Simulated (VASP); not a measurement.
Here is a VASP 6.6.1 calculation.

Contents of INCAR:

```
SYSTEM = PtSe
ALGO = Normal
EDIFF = 1E-6
ENCUT = 500
GGA = PE
GGA_COMPAT = .False.
ISIF = 2
ISMEAR = -1
LASPH = .True.
LCHARG = .False.
LREAL = .False.
LWAVE = .False.
NBANDS = 15
NELM = 120
PREC = Accurate
SIGMA = 0.05
```

Contents of KPOINTS:

```
k-points
0
Gamma
  7 7 7
  0 0 0
```

The input POSCAR:

```
PtSe
1.0
   -0.0139920556      2.7984111300      2.7984111300
    2.7984111300     -0.0139920556      2.7984111300
    2.7844190743      2.7844190743      0.0000000000
Pt Se
1 1
Direct
    0.5000000000      0.5000000000      0.5000000000
    0.0000000000      0.0000000000      0.0000000000
```

Potentials or basis: VASP PAW PBE potentials, release 64 (Pt, Se).

Run with:

```sh
$ cat potpaw_PBE.64/Pt/POTCAR potpaw_PBE.64/Se/POTCAR > POTCAR
$ mpirun -np 1 vasp_std > vasp.out
```

**Question.** Predict the pressure.

**Answer.** -14.6 GPa.

**Question.** What does it give for the band gap on the k mesh?

**Answer.** Zero (bands 8 and 9 overlap by 3.18 eV).

Stress tensor (GPa, compression positive):
```
-14.63   0.19   0.00
  0.19 -14.63   0.00
  0.00   0.00 -14.63
```

Caveat: the cell stands under tension; spin-orbit coupling is left out, which moves the levels of the heavy elements.

Time and hardware: the PBE single point behind this (2 atoms in its input) took 42 s on one MPI rank of Intel Xeon 8481C. The host was shared with other jobs.
